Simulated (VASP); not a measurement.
Wanted: the native input for a VASP 6.6.1 run.

* Task: single point
* Functional: PBE
* Potentials or basis: VASP PAW PBE potentials, release 64 (Mg, Si)
* Cutoff: 600 eV
* k mesh: 10 × 10 × 10
* Occupations: gaussian, width 0.01 eV
* Spin: no spin polarisation
* Dipole correction: no
* Further INCAR settings: ALGO = Normal; EDIFF = 1e-06; NBANDS = 11

The structure of Mg2Si lies in POSCAR:

```
Mg2Si
1.0
    0.0000000000      3.2572171010      3.2572171010
    3.2572171010      0.0000000000      3.2572171010
    3.2572171010      3.2572171010      0.0000000000
Mg Si
2 1
Direct
    0.7500000000      0.7500000000      0.7500000000
    0.2500000000      0.2500000000      0.2500000000
    0.0000000000      0.0000000000      0.0000000000
```

This cell differs from its parent crystal: Be replaced by Mg, lengths x 1.178, strained.

The input as run:

INCAR

```
SYSTEM = Mg2Si
PREC = Accurate
ENCUT = 600
EDIFF = 1E-6
ISMEAR = 0
SIGMA = 0.01
LREAL = .FALSE.
LASPH = .TRUE.
NELM = 120
ALGO = Normal
ISIF = 2
LWAVE = .FALSE.
LCHARG = .FALSE.
GGA = PE
NBANDS = 11
GGA_COMPAT = .FALSE.
```

KPOINTS

```
regular mesh
0
G
  10 10 10
  0 0 0
```

Potentials or basis: VASP PAW PBE potentials, release 64 (Mg, Si).

The run is started by

```bash
$ cat potpaw_PBE.64/Mg/POTCAR potpaw_PBE.64/Si/POTCAR > POTCAR
$ mpirun -np 1 vasp_std > vasp.out
```

It gave:

```yaml
Pressure: -3.4 GPa
Band_gap_on_the_k_mesh: 0.29 eV (least direct gap 1.43 eV)
```

Caveat: the cell differs from its parent crystal (Be replaced by Mg, lengths x 1.178, strained); the cell stands under tension; semilocal functionals underestimate gaps, and a narrow one can read as zero.

Run time: 45 s on 1 thread of Intel(R) Xeon(R) Platinum 8259CL CPU @ 2.50GHz (Skylake/Cascade Lake), on a shared host, peak memory 0.25 GiB.
